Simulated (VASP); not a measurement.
KNbO3: single point with revPBE

KNbO3:

```
K Nb O
1.0
     3.99600    0.00000    0.00000
     0.00000    3.99600    0.00000
     0.00000    0.00000    4.06300
K Nb O
1 1 3
Direct
  0.00000 0.00000 0.01800
  0.50000 0.50000 0.50000
  0.50000 0.50000 0.04400
  0.50000 0.00000 0.54000
  0.00000 0.50000 0.54000
```

```json
{"Program": "VASP 6.6.1", "Task": "single point", "Functional": "revPBE", "Potentials or basis": "VASP PAW PBE potentials, release 64 (K_sv, Nb_sv, O)", "Cutoff": "600 eV", "k mesh": "6 × 6 × 6", "Occupations": "gaussian, width 0.01 eV", "Spin": "no spin polarisation"}
```

| Quantity | Value |
| --- | --- |
| Pressure | 6.1 GPa |
| Largest force | 0.146 eV/Å |
| Band gap on the k mesh | 1.60 eV (least direct gap 2.44 eV) |

Forces on the atoms (eV/Å):
```
K    0.000  0.000 -0.004
Nb   0.000  0.000  0.146
O    0.000  0.000 -0.102
O    0.000  0.000 -0.020
O    0.000  0.000 -0.020
```

Stress tensor (GPa, compression positive):
```
5.15 0.00 0.00
0.00 5.15 0.00
0.00 0.00 7.86
```

Levels at points of the mesh, in eV from the valence-band top:
| k point | band 16 | band 17 | band 18 | band 19 | band 20 | band 21 | band 22 | band 23 | band 24 | band 25 |
| --- | --- | --- | --- | --- | --- | --- | --- | --- | --- | --- |
| (0.00, 0.00, 0.00) | -1.62 | -1.17 | -1.07 | -0.85 | -0.85 | 1.60 | 2.25 | 2.25 | 5.43 | 5.57 |
| (0.50, 0.00, 0.00) | -2.19 | -2.07 | -1.57 | -1.53 | -1.18 | 2.34 | 4.13 | 4.26 | 5.50 | 7.72 |
| (0.50, 0.50, 0.00) | -2.92 | -1.65 | -1.59 | -1.59 | -0.03 | 4.27 | 4.27 | 5.19 | 6.21 | 9.85 |
| (0.00, 0.00, 0.50) | -2.04 | -2.03 | -1.56 | -0.84 | -0.84 | 1.70 | 4.24 | 4.24 | 5.45 | 8.04 |
| (0.50, 0.00, 0.50) | -2.78 | -1.46 | -1.45 | -1.44 | -0.25 | 4.16 | 4.27 | 5.13 | 6.71 | 9.77 |
| (0.50, 0.50, 0.50) | -3.90 | -3.90 | -0.22 | -0.22 | 0.00 | 5.23 | 5.23 | 5.25 | 8.63 | 8.93 |

It took 28 s on 1 thread of Intel(R) Xeon(R) 6975P-C (Granite Rapids), with other jobs on the host, peak memory 0.23 GiB.

Caveat: the cell stands under pressure; the PAW data sets were made with another functional, which shifts forces and pressure a little. Expect the measured gap to be larger: semilocal functionals such as revPBE lack the derivative discontinuity.
